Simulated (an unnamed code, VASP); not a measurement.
# Two plane-wave programs on Mo3Se4

```
Mo Se
1.0
     4.70079    2.71400    3.68499
    -4.70079    2.71400    3.68499
     0.00000   -5.42800    3.68499
Mo Se
6 8
Direct
  0.22100 0.41361 0.54657
  0.54657 0.22100 0.41361
  0.41361 0.54657 0.22100
  0.77900 0.58639 0.45343
  0.45343 0.77900 0.58639
  0.58639 0.45343 0.77900
  0.37902 0.12718 0.74794
  0.74794 0.37902 0.12718
  0.12718 0.74794 0.37902
  0.62098 0.87282 0.25206
  0.25206 0.62098 0.87282
  0.87282 0.25206 0.62098
  0.21319 0.21319 0.21319
  0.78681 0.78681 0.78681
```

Alike in both runs: functional LDA; k mesh 4 × 4 × 4; occupations fermi-dirac, width 0.1 eV; no spin polarisation.

The unnamed code relaxed the structure, and its values are those at the end. VASP's run is a single point on that final structure, the one shown.

```csv
,VASP,unnamed code
version,VASP 6.6.1,unnamed code
potentials or method,"VASP PAW LDA potentials, release 64 (Mo_sv, Se), cutoff 520 eV",PAW plane waves
valence electrons in the cell,132,212
```

```csv
,VASP,unnamed code,unnamed code less VASP
gap on the k mesh at the Fermi level (eV),none,none,-
pressure (GPa),0.6,0.0,-0.61
rms of the force components (eV/Å),0.035,0.001,-0.0343
```

The unnamed code warns that its potentials were made for another functional, while VASP's fit it. LDA's correlation is that of Perdew and Zunger in VASP and of Perdew and Wang (1992) in the unnamed code. A gap of «none» marks a metal or a gap that the smearing closes. VASP's potentials hold 132 valence electrons a cell and the unnamed code's 212, so a difference there can come from the potentials and not from the codes.

Run times:

- unnamed code: 23 s of wall time on 4 threads of an AMD EPYC 9R45 (Zen 5), started by `dft run input.yaml --threads 4 --pin off --max-ram 10240MiB --backend cpu --events-out ev --progress --plain --runs-dir out`.

Each run was timed once on a shared host, so it is rough. The unnamed code's time covers its whole relaxation, of 8 steps. The unnamed code was a development build. These times show the scale of the cost.
